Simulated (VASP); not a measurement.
Here is a VASP 6.6.1 calculation.

The input POSCAR:

```
CuI
1.0
    0.0000000000      3.0116922592      3.0116922592
    3.0116922592      0.0000000000      3.0116922592
    3.0116922592      3.0116922592      0.0000000000
Cu I
1 1
Direct
    0.7500000000      0.7500000000      0.7500000000
    0.0000000000      0.0000000000      0.0000000000
```

INCAR.step1

```
ALGO = Normal
EDIFF = 1E-4
ENCUT = 600
GGA = PE
ISMEAR = 0
LASPH = True
LCHARG = False
LREAL = False
LWAVE = True
NELM = 80
PREC = Accurate
SIGMA = 0.01
```

The input INCAR.step2:

```
ALGO = Normal
EDIFF = 1E-7
EDIFFG = -0.002
ENCUT = 600
IBRION = 2
ISIF = 3
ISMEAR = 0
ISTART = 1
LASPH = True
LCHARG = False
LMIXTAU = True
LREAL = False
LWAVE = False
METAGGA = R2SCAN
NELM = 80
NSW = 100
PREC = Accurate
PSTRESS = 40.0
SIGMA = 0.01
```

File KPOINTS:

```
k-points
0
Gamma
  6 6 6
```

Potentials or basis: VASP PAW PBE potentials, release 64 (Cu, I).

Run with:

```sh
$ cat potpaw_PBE.64/Cu/POTCAR potpaw_PBE.64/I/POTCAR > POTCAR
$ cp INCAR.step1 INCAR
$ mpirun -np 1 vasp_std > vasp.out
$ cp INCAR.step2 INCAR
$ mpirun -np 1 vasp_std > vasp.out
```

**Question.** What does it give for the space group after relaxing (to 0.1 Å)?

**Answer.** F-43m (No. 216).

**Question.** What does it give for the band gap on the k mesh?

**Answer.** 1.92 eV.

Final structure:
```yaml
crystal:
  lattice:
    - [0.00000, 2.93634, 2.93634]
    - [2.93634, 0.00000, 2.93634]
    - [2.93634, 2.93634, 0.00000]
  atoms:
    - { symbol: Cu, position: [0.75000, 0.75000, 0.75000] }
    - { symbol: I, position: [0.00000, 0.00000, 0.00000] }
```

Caveat: the cell is relaxed towards a set pressure, so the run minimises the enthalpy, not the energy; spin-orbit coupling is left out, which moves the levels of the heavy elements.

Cost: the r2SCAN cell relaxation behind this (2 atoms in its input) needed 3 min on one MPI rank of Intel Xeon 8481C. The host was shared, so the time is rough.
